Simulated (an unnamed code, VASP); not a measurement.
## Cl: VASP beside the unnamed code

File INCAR:

```
SYSTEM = Cl
PREC = Accurate
ENCUT = 520
EDIFF = 1E-8
ISMEAR = -1
SIGMA = 0.05
LREAL = .False.
LASPH = .True.
NELM = 100
ALGO = Normal
ISIF = 2
LWAVE = .False.
LCHARG = .False.
GGA = PE
LEFG = .True.
NBANDS = 10
```

The input KPOINTS:

```
Automatic mesh
0
Gamma
  18 18 18
  0 0 0
```

File POSCAR:

```
Cl
1.0
    2.9073588998      0.0000000000      0.0000000000
    0.0000000000      2.9073588998      0.0000000000
    0.0000000000      0.0000000000      2.9073588998
Cl
1
Direct
    0.0000000000      0.0000000000      0.0000000000
```

Input for the unnamed code:

```yaml
crystal:
  lattice:
    - [2.9073588998, 0.0, 0.0]
    - [0.0, 2.9073588998, 0.0]
    - [0.0, 0.0, 2.9073588998]
  atoms:
    - { symbol: Cl, position: [0.0, 0.0, 0.0] }
kpoints:
  mp_grid: { grid: [18, 18, 18] }
scf:
  occupations: { method: fermi_dirac, width: 0.05 }
hamiltonian:
  xc: pbe
  pseudopotentials: { kind: paw }
output:
  forces: true
  stress: true
  eigenvalues: true
  efg: { contact_densities: true }
```

Change from the starting cell: volume scaled by 1.05, PAW files.

Alike in both runs: task electric field gradients; functional PBE; k mesh 18 × 18 × 18; occupations fermi-dirac, width 0.05 eV; no spin polarisation.

|  | VASP | unnamed code |
| --- | --- | --- |
| version | VASP 6.6.1 | unnamed code |
| potentials or method | VASP PAW PBE potentials, release 64 (Cl) | PAW with the unnamed code's default frozen-core files, scalar-relativistic |
| plane-wave cutoff (eV) | 520 | 420 |
| valence electrons in the cell | 7 | 7 |

The unnamed code gave:

```
pressure (GPa) : -1.4
```

**Question.** What did VASP give for the same quantities?

**Answer.** Pressure (GPa): -1.5.
